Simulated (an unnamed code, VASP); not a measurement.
One calculation of Ta2N, two programs

```
CELL_PARAMETERS angstrom
5.37631 0.00000 0.00000
-2.68816 4.65602 0.00000
0.00000 0.00000 4.61933
ATOMIC_POSITIONS crystal
Ta 0.71474 0.71474 0.75260
Ta 0.00000 0.28526 0.75260
Ta 0.28526 0.00000 0.75260
Ta 0.28526 0.28526 0.24740
Ta 0.00000 0.71474 0.24740
Ta 0.71474 0.00000 0.24740
N 0.66667 0.33333 0.50000
N 0.33333 0.66667 0.50000
N 0.00000 0.00000 0.00000
```

Alike in both runs: task single point; functional LDA; k mesh 9 × 9 × 8; occupations gaussian, width 0.15 eV; no spin polarisation.

```csv
,VASP,unnamed code
version,VASP 6.6.1,unnamed code
potentials or method,"VASP PAW LDA potentials, release 64 (Ta_pv, N), cutoff 520 eV","scalar-relativistic, plane waves, PAW"
valence electrons in the cell,81,93
```

```tsv
	VASP	unnamed code	unnamed code less VASP
gap on the k mesh at the Fermi level (eV)	none	none	-
rms of the force components (eV/Å)	4.529	4.476	-0.0528
```

LDA's correlation is that of Perdew and Zunger in VASP and of Perdew and Wang (1992) in the unnamed code. Atom by atom the forces differ by 0.053 eV/Å (rms over components). A gap of «none» marks a metal or a gap that the smearing closes. VASP's potentials hold 81 valence electrons a cell and the unnamed code's 93, so a difference there can come from the potentials and not from the codes.

Neither program's run includes spin-orbit coupling.

Time and hardware:

|  | VASP | unnamed code |
| --- | --- | --- |
| wall time | not given | 9.6 s |
| run on | 1 core | 4 threads |
| processor | AMD EPYC 9R45 (Zen 5) | AMD EPYC 7R43 (Zen 3) |
| launch command | `mpirun -np 1 vasp_std > vasp.out` | `dft run input.yaml --threads 4 --pin off --max-ram 8192MiB --backend cpu --events-out ev --progress --plain --runs-dir out` |

Each run was timed once on a shared host, so it is rough. A time includes anything else that the run computed. The unnamed code was a development build. These times show the scale of the cost.
